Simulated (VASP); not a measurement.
## GaN: single point with LDA

GaN, a slab with vacuum:

```xyz
2
Lattice="2.9170 0.0000 0.0000 -1.4585 2.5262 0.0000 0.0000 0.0000 28.0000" Properties=species:S:1:pos:R:3 pbc="T T T"
Ga    0.0000    1.6841   14.0715
N     1.4585    0.8421   13.9285
```

```
Program                : VASP 6.6.1
Task                   : single point
Functional             : LDA
Potentials or basis    : VASP PAW LDA potentials, release 64 (Ga_d, N)
Cutoff                 : 520 eV
k mesh                 : 12 × 12 × 1
Occupations            : gaussian, width 0.02 eV
Spin                   : no spin polarisation
Dipole correction      : yes
Further INCAR settings : ALGO = Normal; EDIFF = 1e-06; NBANDS = 16; NELMDL = -8
```

```json
{"Largest force": "0.055 eV/Å", "Band gap on the k mesh": "2.49 eV"}
```

Forces in eV/Å, atoms in the order of the input:
```
Ga   0.000  0.000 -0.055
N    0.000  0.000  0.055
```

Levels at points of the mesh, in eV from the valence-band top:
```csv
k point,band 7,band 8,band 9,band 10,band 11,band 12
"(0.00, 0.00, 0.00)",-4.29,0.00,0.00,2.49,4.36,4.67
"(0.50, 0.00, 0.00)",-7.37,-2.68,-1.11,4.38,6.61,8.77
```

Wall time 100 s on 1 thread of Intel(R) Xeon(R) Processor (Emerald Rapids), with other jobs on the host, peak memory 0.29 GiB.
